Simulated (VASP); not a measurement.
Write the native input for VASP 6.6.1 that does the following.

```yaml
Task: relaxation of cell and atoms
Functional: PBE
Potentials_or_basis: VASP PAW PBE potentials, release 64 (H, As)
Cutoff: 500 eV
k_mesh: 4 × 4 × 4
Occupations: gaussian, width 0.1 eV
Spin: no spin polarisation
Dipole_correction: no
Further_INCAR_settings: ALGO = Normal; EDIFF = 1e-07; IBRION = 2; EDIFFG = -0.04; NSW = 90; ISIF = 3
```

The structure of AsH3 lies in POSCAR:

```
AsH3
1.0
    4.1227948364      0.0000000000      0.0000000000
    0.0000000000      4.1227948364      0.0000000000
    0.0000000000      0.0000000000      4.1227948364
H As
3 1
Direct
    0.5000000000      0.0000000000      0.0000000000
    0.0000000000      0.5000000000      0.0000000000
    0.0000000000      0.0000000000      0.5000000000
    0.0000000000      0.0000000000      0.0000000000
```

One way to write it, as run:

INCAR

```
SYSTEM = AsH3
PREC = Accurate ; ENCUT = 500
EDIFF = 1E-7 ; ISMEAR = 0
SIGMA = 0.1 ; LREAL = .FALSE.
LASPH = .TRUE. ; NELM = 120
ALGO = Normal ; ISIF = 3
LWAVE = .FALSE. ; LCHARG = .FALSE.
GGA = PE ; IBRION = 2
NSW = 90 ; EDIFFG = -0.04
GGA_COMPAT = .FALSE. ; NELMIN = 4
```

KPOINTS

```
Automatic mesh
0
G
  4 4 4
  0 0 0
```

Potentials or basis: VASP PAW PBE potentials, release 64 (H, As).

The run is started by

```bash
$ cat potpaw_PBE.64/H/POTCAR potpaw_PBE.64/As/POTCAR > POTCAR
$ mpirun -np 1 vasp_std > vasp.out
```

It gave:

- Relaxed volume: 11.91 Å³/atom
- Relaxed cell: a = 3.625 Å, b = 3.625 Å, c = 3.625 Å, α = 90.00°, β = 90.00°, γ = 90.00°
- Space group after relaxing (to 0.1 Å): Pm-3m (No. 221)
- Energy gained by relaxing: 237.5 meV/atom
- Ionic steps: 5
- Pressure after relaxing: -0.1 GPa
- Band gap on the k mesh: zero (bands 4 and 5 overlap by 0.98 eV)

Caveat: the k points lie up to 0.43 Å⁻¹ apart in the final cell, too coarse for converged energies and pressures of a metal; the volume moved by over 15 % at a fixed basis, so the end points are rough.

Run time: 51 s on 1 thread of Intel Xeon 8481C (shared host), peak memory 0.17 GiB.
